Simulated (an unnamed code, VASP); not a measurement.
## Bi2Te2O in VASP and in the unnamed code

```
Bi Te O
1.0
     5.15190    0.00000    0.00000
    -2.57595    4.46167    0.00000
     0.00000    0.00000    6.51588
Bi Te O
2 2 1
Direct
  0.33333 0.66667 0.50000
  0.66667 0.33333 0.50000
  0.33333 0.66667 0.00000
  0.66667 0.33333 0.00000
  0.00000 0.00000 0.00000
```

Alike in both runs: task relaxation of cell and atoms; functional PBE; k mesh 6 × 6 × 4; occupations gaussian, width 0.1 eV; no spin polarisation.

|  | VASP | unnamed code |
| --- | --- | --- |
| version | VASP 6.6.1 | unnamed code |
| potentials or method | VASP PAW PBE potentials, release 64 (Bi_d, Te, O) | scalar-relativistic, plane waves, PAW |
| plane-wave cutoff (eV) | 600 | 420 |
| valence electrons in the cell | 48 | 68 |

|  | VASP | unnamed code | unnamed code less VASP |
| --- | --- | --- | --- |
| gap on the k mesh at the Fermi level, each at its own relaxed structure (eV) | none | none | - |
| relaxed volume (Å³/atom) | 30.24 | 30.31 | +0.070 |
| relaxed length of the cell vector where the two differ most in proportion (Å) | 5.197 | 5.202 | +0.0041 |

A gap of «none» marks a metal or a gap that the smearing closes. VASP's potentials hold 48 valence electrons a cell and the unnamed code's 68, so a difference there can come from the potentials and not from the codes.

Spin-orbit coupling is off throughout.

Time and hardware:

|  | VASP | unnamed code |
| --- | --- | --- |
| wall time | not given | 51 s |
| run on | 1 core | 1 thread |
| processor | Intel Xeon 8259CL | Intel Xeon at 2.7 GHz |
| launch command | `mpirun -np 1 vasp_std > vasp.out` | `dft run input.yaml --threads 1 --pin off --max-ram 2560MiB --backend cpu --events-out ev --progress --plain --runs-dir out` |

Each run was timed once on a host shared with other jobs, which can slow it. The unnamed code's time covers its whole relaxation, of 4 steps. The unnamed code was a development build. These times show the scale of the cost.
